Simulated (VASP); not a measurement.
A run of VASP 6.6.1:

The input INCAR:

```
ALGO = Normal
EDIFF = 1E-8
ENCUT = 520
GGA = PE
GGA_COMPAT = F
ISIF = 2
ISMEAR = -1
ISPIN = 2
LASPH = T
LCHARG = F
LEFG = T
LMAXMIX = 6
LORBIT = 11
LREAL = F
LWAVE = F
MAGMOM = 7
NBANDS = 19
NELM = 200
PREC = Accurate
SIGMA = 0.05
```

The input KPOINTS:

```
k-points
0
Gamma
  10 10 10
```

POSCAR

```
Gd
1.0
    3.2602005662      0.0000000000      0.0000000000
    0.0000000000      3.2602005662      0.0000000000
    0.0000000000      0.0000000000      3.2602005662
Gd
1
Direct
    0.0000000000      0.0000000000      0.0000000000
```

Potentials or basis: VASP PAW PBE potentials, release 64 (Gd).

Run with:

```console
$ cat potpaw_PBE.64/Gd/POTCAR > POTCAR
$ mpirun -np 1 vasp_std > vasp.out
```

Hardware: 1 thread of Intel Xeon 8259CL, with other jobs on the host.

**Question.** Estimate the wall time of this run.

**Answer.** Wall time 2.5 min on 1 thread of Intel Xeon 8259CL, with other jobs on the host, peak memory 0.2 GiB. Counts: scf iterations 33, k points 56.
